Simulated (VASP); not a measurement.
Wanted: the native input for a VASP 6.6.1 run.

| Item | Value |
| --- | --- |
| Task | single point |
| Functional | PBE |
| Potentials or basis | VASP PAW PBE potentials, release 64 (Al, Sb, Ga_d) |
| Cutoff | 500 eV |
| k mesh | 6 × 4 × 4 |
| Occupations | fermi-dirac, width 0.02 eV |
| Spin | no spin polarisation |
| Dipole correction | no |
| Further INCAR settings | ALGO = Normal; EDIFF = 1e-06; NBANDS = 41 |

The structure of AlGa3Sb4 lies in POSCAR:

```
AlGa3Sb4
1.0
    4.4021587047      0.0000000000      0.0000000000
    0.0000000000      8.7951782976      0.0000000000
    0.0000000000      0.0000000000      6.2041855107
Al Sb Ga
1 4 3
Direct
    0.0000000000      0.0000000000      0.0006627367
    0.5000000000      0.0000000000      0.2505735948
    0.0000000000      0.2502719139      0.7498196460
    0.5000000000      0.5000000000      0.2492051766
    0.0000000000      0.7497280861      0.7498196460
    0.5000000000      0.2506364700      0.5001270249
    0.0000000000      0.5000000000     -0.0003348500
    0.5000000000      0.7493635300      0.5001270249
```

The input as run:

INCAR

```
SYSTEM = AlGa3Sb4
PREC = Accurate
ENCUT = 500
EDIFF = 1E-6
ISMEAR = -1
SIGMA = 0.02
LREAL = .False.
LASPH = .True.
NELM = 120
ALGO = Normal
ISIF = 2
LWAVE = .False.
LCHARG = .False.
GGA = PE
NBANDS = 41
GGA_COMPAT = .False.
```

KPOINTS

```
Automatic mesh
0
Gamma
  6 4 4
  0 0 0
```

Potentials or basis: VASP PAW PBE potentials, release 64 (Al, Sb, Ga_d).

The run is started by

```console
$ cat potpaw_PBE.64/Al/POTCAR potpaw_PBE.64/Sb/POTCAR potpaw_PBE.64/Ga_d/POTCAR > POTCAR
$ mpirun -np 1 vasp_std > vasp.out
```

It gave:

```
Pressure               : 0.1 GPa
Largest force          : 0.010 eV/Å
Band gap on the k mesh : 0.07 eV
```

Caveat: semilocal functionals underestimate gaps, and a narrow one can read as zero; spin-orbit coupling is left out, which moves the levels of the heavy elements.

It took 6.9 min on 1 thread of Oxide Virtual Turin-like Processor (shared host), peak memory 0.45 GiB.
